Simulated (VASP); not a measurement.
Wanted: the native input for a VASP 6.6.1 run.

| Item | Value |
| --- | --- |
| Task | single point |
| Functional | PBE |
| Potentials or basis | VASP PAW PBE potentials, release 64 (B, As) |
| Cutoff | 520 eV |
| k mesh | 12 × 12 × 10 |
| Occupations | gaussian, width 0.05 eV |
| Spin | no spin polarisation |
| Dipole correction | no |
| Further INCAR settings | ALGO = Normal; EDIFF = 1e-06; NBANDS = 16; ISYM = 0 |

The structure of BAs lies in POSCAR:

```
BAs
1.0
    0.0000000000     -2.4044111632     -2.4044111632
   -2.4044111632      0.0000000000     -2.4044111632
    2.4044111632      2.4044111632     -4.8088223264
B As
2 2
Direct
    0.0000000000      0.0000000000      0.0000000000
    0.5000000000      0.5000000000      0.5000000000
    0.3750000000      0.3750000000      0.8750000000
    0.8750000000      0.8750000000      0.3750000000
```

One way to write it, as run:

INCAR

```
PREC     = Accurate       # precision mode
ENCUT    = 520            # plane-wave cutoff, eV
EDIFF    = 1E-6           # SCF threshold, eV
ISMEAR   = 0              # smearing method
SIGMA    = 0.05           # smearing width, eV
LREAL    = F              # projectors in reciprocal space
LASPH    = T              # aspherical terms in the spheres
NELM     = 100            # most SCF steps
ALGO     = Normal         # electronic algorithm
ISIF     = 2              # what is computed and relaxed
LWAVE    = F              # write WAVECAR
LCHARG   = F              # write CHGCAR
GGA      = PE             # functional
ISYM     = 0            
NBANDS   = 16             # bands
```

KPOINTS

```
regular mesh
0
Gamma
  12 12 10
```

Potentials or basis: VASP PAW PBE potentials, release 64 (B, As).

The run is started by

```bash
$ cat potpaw_PBE.64/B/POTCAR potpaw_PBE.64/As/POTCAR > POTCAR
$ mpirun -np 1 vasp_std > vasp.out
```

Results of the run:

```yaml
Pressure: 0.6 GPa
Band_gap_on_the_k_mesh: 1.20 eV
```

Run time: 16 min on 1 thread of AMD EPYC 7R13, with other jobs on the host, peak memory 0.62 GiB.
